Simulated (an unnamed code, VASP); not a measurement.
## One calculation of GaCo, two programs

Contents of INCAR:

```
SYSTEM = GaCo
PREC     = Accurate       ! precision mode
ENCUT    = 520            ! plane-wave cutoff, eV
EDIFF    = 1E-7           ! SCF threshold, eV
ISMEAR   = 0              ! smearing method
SIGMA    = 0.1            ! smearing width, eV
LREAL    = .False.        ! projectors in reciprocal space
LASPH    = .True.         ! aspherical terms in the spheres
NELM     = 150            ! most SCF steps
ALGO     = Normal         ! electronic algorithm
ISIF     = 2              ! what is computed and relaxed
LWAVE    = .False.        ! write WAVECAR
LCHARG   = .False.        ! write CHGCAR
ISPIN    = 2              ! spin polarisation
MAGMOM   = 3 -3 0 0       ! initial moments
LORBIT   = 11             ! projections on sites
LMAXMIX  = 4              ! l up to which the mixer works
GGA      = PE             ! functional
NBANDS   = 34             ! bands
```

The input KPOINTS:

```
Automatic mesh
0
Gamma
  7 7 9
  0 0 0
```

POSCAR

```
GaCo
1.0
   -2.8780000000     -2.8780000000      0.0000000000
   -2.8780000000      2.8780000000      0.0000000000
    0.0000000000      0.0000000000     -2.8780000000
Co Ga
2 2
Direct
    0.0000000000      0.0000000000      0.0000000000
    0.5000000000      0.5000000000      0.0000000000
    0.0000000000      0.5000000000      0.5000000000
    0.5000000000      0.0000000000      0.5000000000
```

Input for the unnamed code:

```yaml
crystal:
  lattice:
    - [-2.878, -2.878, 0.0]
    - [-2.878, 2.878, 0.0]
    - [0.0, 0.0, -2.878]
  atoms:
    - { symbol: Co, position: [0.0, 0.0, 0.0], spin: 3.0 }
    - { symbol: Co, position: [0.5, 0.5, 0.0], spin: -3.0 }
    - { symbol: Ga, position: [0.0, 0.5, 0.5] }
    - { symbol: Ga, position: [0.5, 0.0, 0.5] }
magnetization:
  spin_polarized: true
hamiltonian:
  xc: pbe
  pseudopotentials: { kind: paw }
basis:
  ecutwfc: 420
kpoints:
  mp_grid: { grid: [7, 7, 9] }
scf:
  occupations: { method: gaussian, width: 0.1 }
  lower_state_search: "off"
output:
  forces: true
  stress: true
```

Alike in both runs: task single point; functional PBE; k mesh 7 × 7 × 9; occupations gaussian, width 0.1 eV; collinear spin.

```csv
,VASP,unnamed code
version,VASP 6.6.1,unnamed code
potentials or method,"VASP PAW PBE potentials, release 64 (Co, Ga_d)","PAW, plane waves, scalar-relativistic"
plane-wave cutoff (eV),520,420
valence electrons in the cell,44,60
```

|  | VASP | unnamed code | unnamed code less VASP |
| --- | --- | --- | --- |
| pressure (GPa) | 1.0 | 0.8 | -0.21 |
| traceless stress, the component that is largest in VASP (GPa) | 0.08 | 0.12 | +0.038 |
| net moment per atom (μB) | 0.00 | 0.00 | 0.000 |
| size of the moment on the site where the two differ most (μB) | 0.19 | 0.20 | +0.013 |

Site moments also hang on the region over which each program counts them. With one functional, cell and mesh, what is left measures potentials, basis and numerics. VASP's potentials hold 44 valence electrons a cell and the unnamed code's 60, so a difference there can come from the potentials and not from the codes. The unnamed code's warnings: seeded moment not kept.
